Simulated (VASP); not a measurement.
A run of VASP 6.6.1 is set up as follows.

The input INCAR:

```
PREC = Accurate
ENCUT = 500
EDIFF = 1E-6
ISMEAR = 0
SIGMA = 0.05
LREAL = F
LASPH = T
NELM = 120
ALGO = Normal
ISIF = 2
LWAVE = F
LCHARG = F
GGA = PE
NBANDS = 35
GGA_COMPAT = F
```

File KPOINTS:

```
regular mesh
0
Gamma
  10 10 3
```

Contents of POSCAR:

```
MoS2
1.0
    3.1690000000      0.0000000000      0.0000000000
   -1.5845000000      2.7444350000      0.0000000000
    0.0000000000      0.0000000000     12.3240000000
Mo S
2 4
Direct
    0.3333333333      0.6666666667      0.2500000000
    0.6666666667      0.3333333333      0.7500000000
    0.3333333333      0.6666666667      0.6230000000
    0.6666666667      0.3333333333      0.1230000000
    0.3333333333      0.6666666667      0.8770000000
    0.6666666667      0.3333333333      0.3770000000
```

Potentials or basis: VASP PAW PBE potentials, release 64 (Mo_sv, S).

Launch:

```sh
$ cat potpaw_PBE.64/Mo_sv/POTCAR potpaw_PBE.64/S/POTCAR > POTCAR
$ mpirun -np 1 vasp_std > vasp.out
```

Problem. Predict the pressure.

Solution. 1.8 GPa.

Problem. What does it give for the largest force?

Solution. 0.078 eV/Å.

Problem. Predict the band gap on the k mesh.

Solution. 0.94 eV (least direct gap 1.87 eV).

Stress tensor (GPa, compression positive):
```
1.73 0.00 0.00
0.00 1.73 0.00
0.00 0.00 2.09
```

Caveat: this functional lacks dispersion, which binds layers or chains, so the pressure and a relaxed spacing across them are unreliable. A k mesh can miss the band edges.

Run time: the PBE single point behind this (6 atoms in its input) took 2.3 min of wall time on one MPI rank of Intel Xeon 8481C. The host was shared with other jobs, which can slow a run.
